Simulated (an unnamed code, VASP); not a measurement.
**Al4NiPd3: VASP beside the unnamed code**

```
CELL_PARAMETERS angstrom
-3.03732 3.03732 3.03732
3.03732 -3.03732 3.03732
3.03732 3.03732 -3.03732
ATOMIC_POSITIONS crystal
Al 0.50000 0.50000 0.50000
Al 0.00000 0.50000 0.00000
Al 0.50000 0.00000 0.00000
Al 0.00000 0.00000 0.50000
Ni 0.00000 0.00000 0.00000
Pd 0.50000 0.00000 0.50000
Pd 0.00000 0.50000 0.50000
Pd 0.50000 0.50000 0.00000
```

Alike in both runs: functional PBE; k mesh 10 × 10 × 10; occupations gaussian, width 0.1 eV; no spin polarisation.

The unnamed code relaxed the structure, and its values are those at the end. VASP's run is a single point on that final structure, the one shown.

|  | VASP | unnamed code |
| --- | --- | --- |
| version | VASP 6.6.1 | unnamed code |
| potentials or method | VASP PAW PBE potentials, release 64 (Al, Ni, Pd), cutoff 520 eV | scalar-relativistic, plane waves, PAW |
| valence electrons in the cell | 52 | 84 |

|  | VASP | unnamed code | unnamed code less VASP |
| --- | --- | --- | --- |
| gap on the k mesh at the Fermi level (eV) | none | none | - |
| pressure (GPa) | 0.0 | 0.0 | -0.01 |

A gap of «none» marks a metal or a gap that the smearing closes. The functional is the same, so the differences come from potentials, cutoffs and numerics. VASP's potentials hold 52 valence electrons a cell and the unnamed code's 84, so a difference there can come from the potentials and not from the codes.

Run times:

|  | VASP | unnamed code |
| --- | --- | --- |
| wall time | not given | 122 s |
| run on | 1 core | 1 thread |
| processor | Intel Xeon 6975P-C | AMD EPYC 7571 |
| launch command | `mpirun -np 1 vasp_std > vasp.out` | `dft run input.yaml --threads 1 --pin off --max-ram 2560MiB --backend cpu --events-out ev --progress --plain --runs-dir out` |

Each time is that of a single run on a shared host, so it is rough. The unnamed code's time covers its whole relaxation, of 4 steps. The unnamed code was a development build.
